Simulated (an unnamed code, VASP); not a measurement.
## Ca: VASP beside the unnamed code

INCAR

```
ALGO = Normal
EDIFF = 1E-6
ENCUT = 520
ISIF = 2
ISMEAR = -1
LASPH = T
LCHARG = F
LREAL = F
LWAVE = F
NBANDS = 11
NELM = 80
PREC = Accurate
SIGMA = 0.1
```

KPOINTS

```
k-points
0
Gamma
  4 4 4
```

POSCAR

```
Ca
1.0
    0.0000000000      2.6714532750      2.6714532750
    2.6714532750      0.0000000000      2.6714532750
    2.6714532750      2.6714532750      0.0000000000
Ca
1
Direct
    0.0000000000      0.0000000000      0.0000000000
```

Input for the unnamed code:

```yaml
crystal:
  lattice:
    - [0.0, 2.671453275, 2.671453275]
    - [2.671453275, 0.0, 2.671453275]
    - [2.671453275, 2.671453275, 0.0]
  atoms:
    - { symbol: Ca, position: [0.0, 0.0, 0.0] }
hamiltonian:
  xc: lda
  pseudopotentials:
    kind: paw
    paw:
      Ca: "pseudopotentials/Ca.paw"
basis:
  ecutwfc: 420
  fft_grid_basis: typed
kpoints:
  mp_grid: { grid: [4, 4, 4], shift: [0, 0, 0] }
magnetization:
  spin_polarized: false
scf:
  occupations: { method: fermi_dirac, width: 0.1 }
  lower_state_search: "off"
output:
  stress: true
  write_density: true
  write_potential: true
  elf: true
  volumetric_format: npy
```

Alike in both runs: task single point; functional LDA; k mesh 4 × 4 × 4; occupations fermi-dirac, width 0.1 eV; no spin polarisation.

|  | VASP | unnamed code |
| --- | --- | --- |
| version | VASP 6.6.1 | unnamed code |
| potentials or method | VASP PAW LDA potentials, release 64 (Ca_sv), cutoff 520 eV | plane waves (420 eV) with PAW, scalar-relativistic |
| valence electrons in the cell | 10 | 10 |

```tsv
	VASP	unnamed code	unnamed code less VASP
pressure (GPa)	0.2	0.3	+0.01
```

LDA's correlation is that of Perdew and Zunger in VASP and of Perdew and Wang (1992) in the unnamed code.

The k mesh is coarse, so the values compare programs but aren't converged.

Run times:

|  | VASP | unnamed code |
| --- | --- | --- |
| wall time | not given | 0.21 s |
| run on | 1 core | 2 threads |
| processor | Intel Xeon 6975P-C (Granite Rapids) | Intel Xeon 6975P-C (Granite Rapids) |
| launch command | `mpirun -np 1 vasp_std > vasp.out` | `dft run input.yaml --threads 2 --pin off --max-ram 5120MiB --backend cpu --events-out ev --progress --plain --runs-dir out` |

Each run was timed once on a host shared with other jobs, which can slow it. A run may also have computed things that aren't shown. The unnamed code was a development build. These times show the scale of the cost.
